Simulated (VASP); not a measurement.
# Ni (Fm-3m) in VASP: further runs, part 2 of 2

VASP 6.6.1.

## Step 3: Single point, PBE, collinear spin, ferromagnetic start

INCAR

```
SYSTEM = Ni
PREC     = Accurate       ! precision mode
ENCUT    = 600            ! plane-wave cutoff, eV
EDIFF    = 1E-6           ! SCF threshold, eV
ISMEAR   = -1             ! smearing method
SIGMA    = 0.1            ! smearing width, eV
LREAL    = .False.        ! projectors in reciprocal space
LASPH    = .True.         ! aspherical terms in the spheres
NELM     = 200            ! most SCF steps
ALGO     = Normal         ! electronic algorithm
ISIF     = 2              ! what is computed and relaxed
LWAVE    = .False.        ! write WAVECAR
LCHARG   = .False.        ! write CHGCAR
ISPIN    = 2              ! spin polarisation
MAGMOM   = 2              ! initial moments
LORBIT   = 11             ! projections on sites
LMAXMIX  = 4              ! l up to which the mixer works
GGA      = PE             ! functional
NBANDS   = 15             ! bands
GGA_COMPAT= .False.
```

KPOINTS

```
regular mesh
0
Gamma
  12 12 12
  0 0 0
```

POSCAR

```
Ni
1.0
    0.0000000000      1.7777000000      1.7777000000
    1.7777000000      0.0000000000      1.7777000000
    1.7777000000      1.7777000000      0.0000000000
Ni
1
Direct
    0.0000000000      0.0000000000      0.0000000000
```

Potentials or basis: VASP PAW PBE potentials, release 64 (Ni).

On the command line:

```console
$ cat potpaw_PBE.64/Ni/POTCAR > POTCAR
$ mpirun -np 1 vasp_std > vasp.out
```

OUTCAR:

```text
SYSTEM = Ni
   PREC = Accurate
   ENCUT = 600
   EDIFF = 1E-6
   ISMEAR = -1
   LREAL = .False.
   LASPH = .True.
   NELM = 200
   ISIF = 2
   ISPIN = 2
   LORBIT = 11
   GGA = PE

 ion  position               nearest neighbor table
   1  0.000  0.000  0.000-

  LATTYP: Found a face centered cubic cell.
 ALAT       =     3.5554000000

  Lattice vectors:

 A1 = (   0.0000000000,   1.7777000000,   1.7777000000)
 A2 = (   1.7777000000,   0.0000000000,   1.7777000000)
 A3 = (   1.7777000000,   1.7777000000,   0.0000000000)

Analysis of symmetry for initial positions (statically):
=====================================================================
 Subroutine PRICEL returns:
 Original cell was already a primitive cell.

 Routine SETGRP: Setting up the symmetry group for a
 face centered cubic supercell.

 Subroutine GETGRP returns: Found 48 space group operations
 (whereof 48 operations were pure point group operations)
 out of a pool of 48 trial point group operations.

The static configuration has the point symmetry O_h .

Analysis of symmetry for dynamics (positions and initial velocities):
=====================================================================
 Subroutine PRICEL returns:
 Original cell was already a primitive cell.

 Routine SETGRP: Setting up the symmetry group for a
 face centered cubic supercell.

 Subroutine GETGRP returns: Found 48 space group operations
 (whereof 48 operations were pure point group operations)
 out of a pool of 48 trial point group operations.

The dynamic configuration has the point symmetry O_h .

Analysis of structural, dynamic, and magnetic symmetry:
=====================================================================
 Subroutine PRICEL returns:
 Original cell was already a primitive cell.

 Routine SETGRP: Setting up the symmetry group for a
 face centered cubic supercell.

 Subroutine GETGRP returns: Found 48 space group operations
 (whereof 48 operations were pure point group operations)
 out of a pool of 48 trial point group operations.
[... 160 lines left out ...]
      4       6.5697      1.00000
      5       7.6791      1.00000
      6       7.6791      1.00000
      7      32.3805      0.00000
      8      35.9833      0.00000
      9      35.9833      0.00000
     10      35.9833      0.00000
     11      38.8275      0.00000
     12      38.8275      0.00000
     13      38.8275      0.00000
     14      41.8641      0.00000
[... 403 lines left out ...]
      4       6.9406      1.00000
      5       8.1781      0.99937
      6      11.0525      0.00000
      7      14.8650      0.00000
      8      25.3193      0.00000
      9      29.9693      0.00000
     10      31.2418      0.00000
     11      40.2038      0.00000
     12      40.7325      0.00000
     13      47.4559      0.00000
     14      50.1403      0.00000
     15      51.3088      0.00000

 [... further k-points ...]

 spin component 2

 k-point     1 :       0.0000    0.0000    0.0000
  band No.  band energies     occupation
      1       0.1042      1.00000
      2       7.3311      1.00000
      3       7.3311      1.00000
      4       7.3311      1.00000
      5       8.3009      0.99784
      6       8.3009      0.99784
      7      32.2093      0.00000
      8      35.9749      0.00000
      9      35.9749      0.00000
     10      35.9749      0.00000
     11      38.9254      0.00000
     12      38.9254      0.00000
     13      38.9254      0.00000
     14      41.7340      0.00000
[... 403 lines left out ...]
      4       7.5812      1.00000
      5       8.9618      0.38389
      6      11.3693      0.00000
      7      15.2178      0.00000
      8      25.3929      0.00000
      9      30.0462      0.00000
     10      31.2391      0.00000
     11      40.2445      0.00000
     12      40.7050      0.00000
     13      47.5443      0.00000
     14      50.2513      0.00000
     15      51.3914      0.00000

 [... further k-points ...]

------------------------ aborting loop because EDIFF is reached ----------------------------------------

  FORCE on cell =-STRESS in cart. coord.  units (eV):
  Direction    XX          YY          ZZ          XY          YZ          ZX
  --------------------------------------------------------------------------------------
  -------------------------------------------------------------------------------------
  Total       -0.3685691     -0.3685691     -0.3685691      0.0000000      0.0000000     -0.0000000
  in kB      -52.5562100    -52.5562100    -52.5562100      0.0000000      0.0000000     -0.0000000
  external PRESSURE =     -52.5562100 kB  Pullay stress =       0.0000000 kB

 VOLUME and BASIS-vectors are now :
 -----------------------------------------------------------------------------
  energy-cutoff  :      600.00
  volume of cell :       11.24
      direct lattice vectors                 reciprocal lattice vectors
     0.000000000  1.777700000  1.777700000    -0.281262305  0.281262305  0.281262305
     1.777700000  0.000000000  1.777700000     0.281262305 -0.281262305  0.281262305
     1.777700000  1.777700000  0.000000000     0.281262305  0.281262305 -0.281262305

 POSITION                                       TOTAL-FORCE (eV/Angst)
 -----------------------------------------------------------------------------------
      0.00000      0.00000      0.00000        -0.000000     -0.000000     -0.000000
 -----------------------------------------------------------------------------------
    total drift:                                0.000000      0.000000      0.000000

  FREE ENERGIE OF THE ION-ELECTRON SYSTEM (eV)
  ---------------------------------------------------
  free  energy   TOTEN  =        -5.4918857117 eV

  energy  without entropy=       -5.4357922092  energy(sigma->0) =       -5.46383896

 total charge

# of ion       s       p       d       tot
------------------------------------------
    1        0.485   0.470   8.299   9.254

 magnetization (x)

# of ion       s       p       d       tot
------------------------------------------
    1       -0.006  -0.024   0.690   0.659
```

OSZICAR:

```text
N       E                     dE             d eps       ncg     rms          rms(c)
DAV:   1     0.374381231550E+02    0.37438E+02   -0.49607E+03  4518   0.103E+03
DAV:   2    -0.470880150133E+01   -0.42147E+02   -0.38798E+02  4873   0.176E+02
DAV:   3    -0.633166172968E+01   -0.16229E+01   -0.16151E+01  5181   0.335E+01
DAV:   4    -0.634165410568E+01   -0.99924E-02   -0.99907E-02  5379   0.251E+00
DAV:   5    -0.634178563334E+01   -0.13153E-03   -0.13153E-03  5323   0.256E-01    0.108E+01
DAV:   6    -0.590055079218E+01    0.44123E+00   -0.13619E+01  6224   0.424E+01    0.654E+00
DAV:   7    -0.550560258279E+01    0.39495E+00   -0.27702E+00  5826   0.165E+01    0.171E+00
DAV:   8    -0.549587510154E+01    0.97275E-02   -0.19116E-02  5129   0.846E-01    0.951E-01
DAV:   9    -0.549282521450E+01    0.30499E-02   -0.18110E-03  6712   0.261E-01    0.340E-01
DAV:  10    -0.549188164619E+01    0.94357E-03   -0.15555E-03  6429   0.245E-01    0.391E-02
DAV:  11    -0.549188515093E+01   -0.35047E-05   -0.18289E-05  4949   0.332E-02    0.253E-02
DAV:  12    -0.549188629009E+01   -0.11392E-05   -0.63276E-06  5803   0.169E-02    0.126E-02
DAV:  13    -0.549188571172E+01    0.57837E-06   -0.22604E-07  3350   0.508E-03
   1 F= -.54918857E+01 E0= -.54638390E+01  d E =-.560935E-01  mag=     0.6447
```

Wall time 22 s (1 thread of Intel Xeon 8481C, shared host); peak memory 0.15 GiB.

What came out:

```yaml
Free_energy: -5.4919 eV
Pressure: -5.3 GPa
Net_moment: 0.65 μB per cell
Site_moments: Ni +0.66 μB
Valence_electrons_inside_the_program's_atomic_spheres: Ni 9.25
```

Caveat: the cell stands under tension.
